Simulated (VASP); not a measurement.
A run of VASP 6.6.1 is set up as follows.

File INCAR:

```
  PREC = Accurate
  ENCUT = 600
  EDIFF = 1E-6
  ISMEAR = -1
  SIGMA = 0.15
  LREAL = F
  LASPH = T
  NELM = 200
  ALGO = Normal
  ISIF = 2
  LWAVE = F
  LCHARG = F
  ISPIN = 2
  MAGMOM = 5.2 5.2 5.2 0 0
  LORBIT = 11
  LMAXMIX = 4
  LDAU = T
  LDAUTYPE = 2
  LDAUL = 2 -1 -1
  LDAUU = 7 0 0
  LDAUJ = 0 0 0
  LDAUPRINT = 1
  GGA = CA
  NBANDS = 39
  GGA_COMPAT = F
```

KPOINTS

```
regular mesh
0
Gamma
  5 5 5
```

File POSCAR:

```
Mn3PdN
1.0
    3.9790000000      0.0000000000      0.0000000000
    0.0000000000      3.9790000000      0.0000000000
    0.0000000000      0.0000000000      3.9790000000
Mn Pd N
3 1 1
Direct
    0.0000000000      0.5000000000      0.5000000000
    0.5000000000      0.0000000000      0.5000000000
    0.5000000000      0.5000000000      0.0000000000
    0.0000000000      0.0000000000      0.0000000000
    0.5000000000      0.5000000000      0.5000000000
```

Potentials or basis: VASP PAW LDA potentials, release 64 (Mn_pv, Pd, N).

Command:

```console
$ cat potpaw_LDA.64/Mn_pv/POTCAR potpaw_LDA.64/Pd/POTCAR potpaw_LDA.64/N/POTCAR > POTCAR
$ mpirun -np 1 vasp_std > vasp.out
```

Problem. Predict the site moments.

Solution. Mn +4.26; Pd +0.08; N -0.20 μB.

Problem. What does it give for the pressure?

Solution. 14.4 GPa.

Problem. Estimate the net moment.

Solution. 12.91 μB per cell.

Eigenvalues of the final occupation matrices:
| site | spin | trace | eigenvalues |
| --- | --- | --- | --- |
| site 1 d | 1 | 4.62 | 0.86 0.93 0.94 0.95 0.95 |
| site 1 d | 2 | 0.38 | 0.03 0.04 0.04 0.08 0.19 |
| site 2 d | 1 | 4.62 | 0.86 0.93 0.94 0.95 0.95 |
| site 2 d | 2 | 0.38 | 0.03 0.04 0.04 0.08 0.19 |
| site 3 d | 1 | 4.62 | 0.86 0.93 0.94 0.95 0.95 |
| site 3 d | 2 | 0.38 | 0.03 0.04 0.04 0.08 0.19 |

Caveat: the cell stands under pressure. The state reached can hang on the start; a lower one may exist.

Run time: the LDA+U single point behind this (5 atoms in its input) needed 53 s of wall time on one MPI rank of Intel Xeon 8481C. The host was shared, so the time is rough.
